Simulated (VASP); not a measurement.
# Si (P1) in VASP: single point with LDA

Aim: the single point of Si with LDA.

Program: VASP 6.6.1. These are calculated values, not measurements. Logs are shortened: lines on timing, memory, paths and dates and some standing lists are left out, and cuts for length are marked.

### 1 The cell of the first run

The typed cell holds 12 atoms: a = 5.611 Å, b = 5.713 Å, c = 12.698 Å, α = 86.40°, β = 89.81°, γ = 141.26°.

### 2 Single point, LDA

Input file INCAR:

```
PREC = Accurate ; ENCUT = 520
EDIFF = 1E-6 ; ISMEAR = 0
SIGMA = 0.03 ; LREAL = F
LASPH = T ; NELM = 100
ALGO = Normal ; ISIF = 2
LWAVE = F ; LCHARG = F
GGA = CA ; NBANDS = 36
```

Input file KPOINTS:

```
regular mesh
0
Gamma
  8 8 2
```

Input file POSCAR:

```
Si
1.0
    1.8019964277     -5.3142214289      0.0119210239
    1.9503067719      5.3671744582      0.1787098965
    0.6307240113      0.1970300468     12.6808203742
Si
12
Direct
    0.7743388044      0.2608537167      0.9447531297
    0.2254732325      0.7390081820      0.0552509406
    0.7424220373      0.2251803033      0.5559610747
    0.2574481321      0.7746426840      0.4440640332
    0.3953935005      0.5356935866      0.1588124027
    0.6046562909      0.4643904896      0.8411826693
    0.4484175885      0.6005481948      0.3412493620
    0.5516800995      0.3995080962      0.6587552459
    0.9844015504      0.0456679462      0.9088433283
    0.0156502467      0.9544437197      0.0911314558
    0.9584389408      0.0110606568      0.5900977165
    0.0416795764      0.9890024242      0.4098986413
```

Potentials or basis: VASP PAW LDA potentials, release 64 (Si).

The run is started by

```sh
$ cat potpaw_LDA.64/Si/POTCAR > POTCAR
$ mpirun -np 1 vasp_std > vasp.out
```

OUTCAR:

```text
PREC = Accurate
   ENCUT = 520
   EDIFF = 1E-6
   ISMEAR = 0
   LREAL = F
   LASPH = T
   NELM = 100
   ISIF = 2
   GGA = CA

 ion  position               nearest neighbor table
   1  0.774  0.261  0.945-   9 2.33   2 2.34   6 2.35   2 2.36
   2  0.225  0.739  0.055-  10 2.33   1 2.34   5 2.35   1 2.36
   3  0.742  0.225  0.556-  11 2.32   4 2.34   4 2.37   8 2.38
   4  0.257  0.775  0.444-  12 2.32   3 2.34   3 2.37   7 2.38
   5  0.395  0.536  0.159-  10 2.30   2 2.35   7 2.35  10 2.37
   6  0.605  0.464  0.841-   9 2.30   1 2.35   8 2.35   9 2.37
   7  0.448  0.601  0.341-  12 2.31  12 2.35   5 2.35   4 2.38
   8  0.552  0.400  0.659-  11 2.31  11 2.35   6 2.35   3 2.38
   9  0.984  0.046  0.909-   6 2.30   1 2.33   6 2.37  10 2.38
  10  0.016  0.954  0.091-   5 2.30   2 2.33   5 2.37   9 2.38
  11  0.958  0.011  0.590-   8 2.31   3 2.32   8 2.35  12 2.36
  12  0.042  0.989  0.410-   7 2.31   4 2.32   7 2.35  11 2.36

  LATTYP: Found a triclinic cell.
 ALAT       =     3.7575155985
 B/A-ratio  =     1.4933915695
 C/A-ratio  =     3.3793672096
 COS(alpha) =     0.0033776166
 COS(beta)  =     0.1004852935
 COS(gamma) =     0.3074451204

  Lattice vectors:

 A1 = (  -3.7523031996,  -0.0529530293,  -0.1906309204)
 A2 = (  -1.8019964277,   5.3142214289,  -0.0119210239)
 A3 = (  -0.6307240113,  -0.1970300468, -12.6808203742)

Analysis of symmetry for initial positions (statically):
=====================================================================
 Subroutine PRICEL returns:
 Original cell was already a primitive cell.

 Routine SETGRP: Setting up the symmetry group for a
 triclinic supercell.

 Subroutine GETGRP returns: Found  1 space group operations
 (whereof  1 operations were pure point group operations)
 out of a pool of  2 trial point group operations.

The static configuration has the point symmetry C_1 .

Analysis of symmetry for dynamics (positions and initial velocities):
=====================================================================
 Subroutine PRICEL returns:
 Original cell was already a primitive cell.

 Routine SETGRP: Setting up the symmetry group for a
 triclinic supercell.

 Subroutine GETGRP returns: Found  1 space group operations
 (whereof  1 operations were pure point group operations)
 out of a pool of  2 trial point group operations.

The dynamic configuration has the point symmetry C_1 .

 Subroutine INISYM returns: Found  1 space group operations
 (whereof  1 operations are pure point group operations),
 and found     1 'primitive' translations

----------------------------------------------------------------------------------------

                                     Primitive cell

  volume of cell :     253.3746

  direct lattice vectors                    reciprocal lattice vectors
     1.801996428 -5.314221429  0.011921024     0.268475883 -0.097163548 -0.011843875
     1.950306772  5.367174458  0.178709896     0.265973943  0.090156140 -0.014629938
     0.630724011  0.197030047 12.680820374    -0.004000741 -0.001179222  0.079076564

  length of vectors
     5.611442117  5.713334875 12.698025003     0.285762720  0.281219315  0.079186486

  position of ions in fractional coordinates (direct lattice)
     0.774338804  0.260853717  0.944753130
     0.225473233  0.739008182  0.055250941
     0.742422037  0.225180303  0.555961075
     0.257448132  0.774642684  0.444064033
     0.395393500  0.535693587  0.158812403
     0.604656291  0.464390490  0.841182669
     0.448417588  0.600548195  0.341249362
     0.551680099  0.399508096  0.658755246
     0.984401550  0.045667946  0.908843328
     0.015650247  0.954443720  0.091131456
     0.958438941  0.011060657  0.590097716
     0.041679576  0.989002424  0.409898641

  ion indices of the primitive-cell ions
   primitive index   ion index
                 1           1
                 2           2
                 3           3
                 4           4
                 5           5
                 6           6
                 7           7
                 8           8
                 9           9
                10          10
                11          11
                12          12

----------------------------------------------------------------------------------------

 KPOINTS: regular mesh

Automatic generation of k-mesh.
 Grid dimensions read from file:
 generate k-points for:    8    8    2

 Generating k-lattice:

  Cartesian coordinates                     Fractional coordinates (reciprocal lattice)
     0.033559485 -0.012145444 -0.001480484     0.125000000  0.000000000  0.000000000
     0.033246743  0.011269518 -0.001828742    -0.000000000  0.125000000  0.000000000
    -0.002000371 -0.000589611  0.039538282    -0.000000000  0.000000000  0.500000000

  Length of vectors
     0.035720340  0.035152414  0.039593243

  Shift w.r.t. Gamma in fractional coordinates (k-lattice)
     0.000000000  0.000000000  0.000000000

 Subroutine IBZKPT returns following result:
 ===========================================

 Found     68 irreducible k-points:

 Following reciprocal coordinates:
            Coordinates               Weight
  0.000000  0.000000  0.000000      1.000000
  0.125000  0.000000  0.000000      2.000000
  0.250000  0.000000  0.000000      2.000000
  0.375000 -0.000000  0.000000      2.000000
  0.500000  0.000000  0.000000      1.000000
 -0.000000  0.125000  0.000000      2.000000
[... 16 lines left out ...]
  0.125000  0.375000  0.000000      2.000000
  0.250000  0.375000  0.000000      2.000000
 [... further k-points ...]
   k-points           NKPTS =     68   k-points in BZ     NKDIM =     68   number of bands    NBANDS=     36
   number of dos      NEDOS =    301   number of ions     NIONS =     12
   total plane-waves  NPLWV = 169344
   dimension x,y,z NGX =    42 NGY =   42 NGZ =   96
   dimension x,y,z NGXF=    84 NGYF=   84 NGZF=  192
   ions per type =              12
   NGX,Y,Z   is equivalent  to a cutoff of  12.44, 12.22, 12.57 a.u.
   NGXF,Y,Z  is equivalent  to a cutoff of  24.89, 24.44, 25.14 a.u.
 SYSTEM =  unknown system
   PREC   = accura    normal or accurate (medium, high low for compatibility)
   ISTART =      0    job   : 0-new  1-cont  2-samecut
   ICHARG =      2    charge: 1-file 2-atom 10-const
   ISPIN  =      1    spin polarized calculation?
   LNONCOLLINEAR =      F non collinear calculations
   LSORBIT =      F    spin-orbit coupling
   LASPH  =      T    aspherical Exc in radial PAW
   ENCUT  =  520.0 eV  38.22 Ry    6.18 a.u.  10.43 10.62 23.61*2*pi/ulx,y,z
   NELM   =    100;   NELMIN=  2; NELMDL= -5     # of ELM steps
   EDIFF  = 0.1E-05   stopping-criterion for ELM
   LREAL  =      F    real-space projection
   EDIFFG = 0.1E-04   stopping-criterion for IOM
   NSW    =      0    number of steps for IOM
   IBRION =     -1    ionic relax: 0-MD 1-quasi-New 2-CG
   NFREE  =      0    steps in history (QN), initial steepest desc. (CG)
   ISIF   =      2    stress and relaxation
   ISYM   =      2    0-nonsym 1-usesym 2-fastsym
   POTIM  = 0.5000    time-step for ionic-motion
   TEBEG  =    0.0;   TEEND  =   0.0 temperature during run
   PSTRESS=    0.0 pullay stress
   NELECT =      48.0000    total number of electrons
   NUPDOWN=      -1.0000    fix difference up-down
   EMIN   =  10.00;   EMAX   =-10.00  energy-range for DOS
   EFERMI =   0.00;   METHOD = LEGACY
   ISMEAR =     0;   SIGMA  =   0.03  broadening in eV -4-tet -1-fermi 0-gaus
   EFERMI_NEDOS =   21; number of points for ismear=-14 and -15
   IALGO  =     38    algorithm
   IMIX   =      4    mixing-type and parameters
     AMIX     =   0.40;   BMIX     =  1.00
     AMIX_MAG =   1.60;   BMIX_MAG =  1.00
  volume/ion in A,a.u.               =      21.11       142.49
  Fermi-wavevector in a.u.,A,eV,Ry     =   0.940230  1.776778 12.027999  0.884033
  Thomas-Fermi vector in A             =   2.067621
   LORBIT       =      0    0 simple, 1 ext, 2 COOP (PROOUT), +10 PAW based schemes
   GGA     = CA    functional components
   LHFCALC =     F    Hartree Fock is set to
   AEXX    =    0.0000 exact exchange contribution
   IVDW    =     0    specifies the selected vdW correction
   LEPSILON=     F    determine dielectric tensor
   LRPA    =     F    only Hartree local field effects (RPA)
 non-spin polarized calculation
 Gauss-broadening in eV      SIGMA  =   0.03
  energy-cutoff  :      520.00
  volume of cell :      253.37
 maximum number of plane-waves:      6854
 NGX is ok and might be reduce to    42

 number of electron      48.0000000 magnetization

 Free energy of the ion-electron system (eV)
  ---------------------------------------------------
  ext. energy  EPLUGINS =         0.00000000
  ---------------------------------------------------
  free energy    TOTEN  =       -69.94129208 eV

  energy without entropy =      -69.94129208  energy(sigma->0) =      -69.94129208

 E-fermi :   5.5086     XC(G=0):  -9.2573

 val. band max:        5.4010403063   @ k =   0.5000   0.5000   0.0000
 cond. band min:       5.6188720177   @ k =   0.2500   0.2500   0.0000
 fundamental gap:      0.2178317114
 Fermi energy:         5.5086008500

 k-point     1 :       0.0000    0.0000    0.0000
  band No.  band energies     occupation
      1      -6.9250      2.00000
      2      -6.5803      2.00000
      3      -5.3728      2.00000
      4      -4.0143      2.00000
      5      -3.5086      2.00000
      6      -2.6915      2.00000
[... 28 lines left out ...]
     35       8.8734      0.00000
     36       9.4949      0.00000
[... 866 lines left out ...]
      6      -3.4362      2.00000
[... 28 lines left out ...]
     35       9.0148      0.00000
     36       9.3102      0.00000

 [... further k-points ...]

------------------------ aborting loop because EDIFF is reached ----------------------------------------

  FORCE on cell =-STRESS in cart. coord.  units (eV):
  Direction    XX          YY          ZZ          XY          YZ          ZX
  --------------------------------------------------------------------------------------
  -------------------------------------------------------------------------------------
  Total        2.2101211     -1.2523274     -1.8832557     -2.2445260     -1.9177461     -5.9964514
  in kB       13.9753798     -7.9189103    -11.9084937    -14.1929339    -12.1265887    -37.9176891
  external PRESSURE =      -1.9506747 kB  Pullay stress =       0.0000000 kB

 VOLUME and BASIS-vectors are now :
 -----------------------------------------------------------------------------
  energy-cutoff  :      520.00
  volume of cell :      253.37
      direct lattice vectors                 reciprocal lattice vectors
     1.801996428 -5.314221429  0.011921024     0.268475883 -0.097163548 -0.011843875
     1.950306772  5.367174458  0.178709896     0.265973943  0.090156140 -0.014629938
     0.630724011  0.197030047 12.680820374    -0.004000741 -0.001179222  0.079076564

 POSITION                                       TOTAL-FORCE (eV/Angst)
 -----------------------------------------------------------------------------------
      2.49998     -2.52882     12.03609        -0.001766      0.001137     -0.003520
      1.88244      2.77906      0.83538         0.002211     -0.001105      0.003421
      2.12767     -2.62727      7.09913         0.002519     -0.001887      0.002608
      2.25479      2.87700      5.77260        -0.002064      0.001657     -0.003232
      1.85743      0.80524      2.11432        -0.005054      0.001192      0.006737
      2.52585     -0.55507     10.75709         0.005396     -0.001379     -0.006365
      2.19453      0.90749      4.43999         0.002074      0.000173     -0.005320
      2.18878     -0.65773      8.43153        -0.001972      0.000256      0.004876
      2.43618     -4.80715     11.54478        -0.000991      0.002871     -0.003663
      1.94714      5.05745      1.32638         0.000287     -0.002823      0.004359
      2.12086     -4.91773      7.49633        -0.001689      0.003601      0.003836
      2.26250      5.16742      5.37509         0.001049     -0.003691     -0.003735
 -----------------------------------------------------------------------------------
    total drift:                                0.000002     -0.000001      0.000000

  FREE ENERGIE OF THE ION-ELECTRON SYSTEM (eV)
  ---------------------------------------------------
  free  energy   TOTEN  =       -69.9412920801 eV

  energy  without entropy=      -69.9412920793  energy(sigma->0) =      -69.94129208
```

It took 17 min on 1 thread of Intel Xeon Platinum 8259CL at 2.50GHz (Skylake/Cascade Lake), shared host; peak memory 0.57 GiB.

Results:

| Item | Value |
| --- | --- |
| Free energy | -69.9413 eV |
| Pressure | -0.2 GPa |
| Largest force | 0.009 eV/Å |
| Band gap on the k mesh | 0.22 eV (least direct gap 0.63 eV) |

Forces on the atoms (eV/Å):
```
Si  -0.002  0.001 -0.004
Si   0.002 -0.001  0.003
Si   0.003 -0.002  0.003
Si  -0.002  0.002 -0.003
Si  -0.005  0.001  0.007
Si   0.005 -0.001 -0.006
Si   0.002  0.000 -0.005
Si  -0.002  0.000  0.005
Si  -0.001  0.003 -0.004
Si   0.000 -0.003  0.004
Si  -0.002  0.004  0.004
Si   0.001 -0.004 -0.004
```

Stress tensor (GPa, compression positive):
```
 1.40 -1.42 -3.79
-1.42 -0.79 -1.21
-3.79 -1.21 -1.19
```

A k mesh can miss the band edges.
